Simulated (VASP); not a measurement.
Write the native input for VASP 6.6.1 that does the following.

```yaml
Task: single point
Functional: r2SCAN
Potentials_or_basis: VASP PAW PBE potentials, release 64 (F)
Cutoff: 520 eV
k_mesh: 4 × 4 × 1
Occupations: gaussian, width 0.02 eV
Spin: no spin polarisation
Dipole_correction: no
Further_INCAR_settings: ALGO = Normal; EDIFF = 1e-06; NBANDS = 22
```

F:

```xyz
4
Lattice="2.7500 -1.6400 0.0000 2.7500 1.6400 0.0000 -1.5347 0.0000 7.1164" Properties=species:S:1:pos:R:3 pbc="T T T"
F     4.1645   -0.6002    0.7095
F     0.5682   -0.6002    2.8487
F    -0.1992    0.6002    6.4069
F     3.3971    0.6002    4.2677
```

One way to write it, as run:

POSCAR

```
F
1.0
    2.7500000000     -1.6400000000      0.0000000000
    2.7500000000      1.6400000000      0.0000000000
   -1.5347200000      0.0000000000      7.1163900000
F
4
Direct
    0.9680000000      0.6020000000      0.0997000000
    0.3980000000      0.0320000000      0.4003000000
    0.0320000000      0.3980000000      0.9003000000
    0.6020000000      0.9680000000      0.5997000000
```

INCAR.step1

```
  PREC = Accurate
  ENCUT = 520
  ISMEAR = 0
  SIGMA = 0.02
  LREAL = False
  LASPH = True
  NELM = 60
  NBANDS = 22
  GGA = PE
  ALGO = Normal
  EDIFF = 1E-4
  LWAVE = True
  LCHARG = False
```

INCAR.step2

```
  PREC = Accurate
  ENCUT = 520
  EDIFF = 1E-6
  ISMEAR = 0
  SIGMA = 0.02
  LREAL = False
  LASPH = True
  NELM = 60
  ALGO = Normal
  ISIF = 2
  LWAVE = False
  LCHARG = True
  METAGGA = R2SCAN
  LMIXTAU = True
  LELF = True
  LVHAR = True
  NBANDS = 22
  ISTART = 1
```

KPOINTS

```
regular mesh
0
Gamma
  4 4 1
```

Potentials or basis: VASP PAW PBE potentials, release 64 (F).

The run is started by

```bash
$ cat potpaw_PBE.64/F/POTCAR > POTCAR
$ cp INCAR.step1 INCAR
$ mpirun -np 1 vasp_std > vasp.out
$ cp INCAR.step2 INCAR
$ mpirun -np 1 vasp_std > vasp.out
```

Results of the run:

```
Pressure               : -6.5 GPa
Largest force          : 2.163 eV/Å
Band gap on the k mesh : 2.73 eV
```

Caveat: the k points lie up to 0.88 Å⁻¹ apart; the PAW data sets were made with another functional, which shifts forces and pressure a little.

It took 17 s on 1 thread of Intel(R) Xeon(R) 6975P-C (Granite Rapids), on a shared host, peak memory 0.16 GiB.
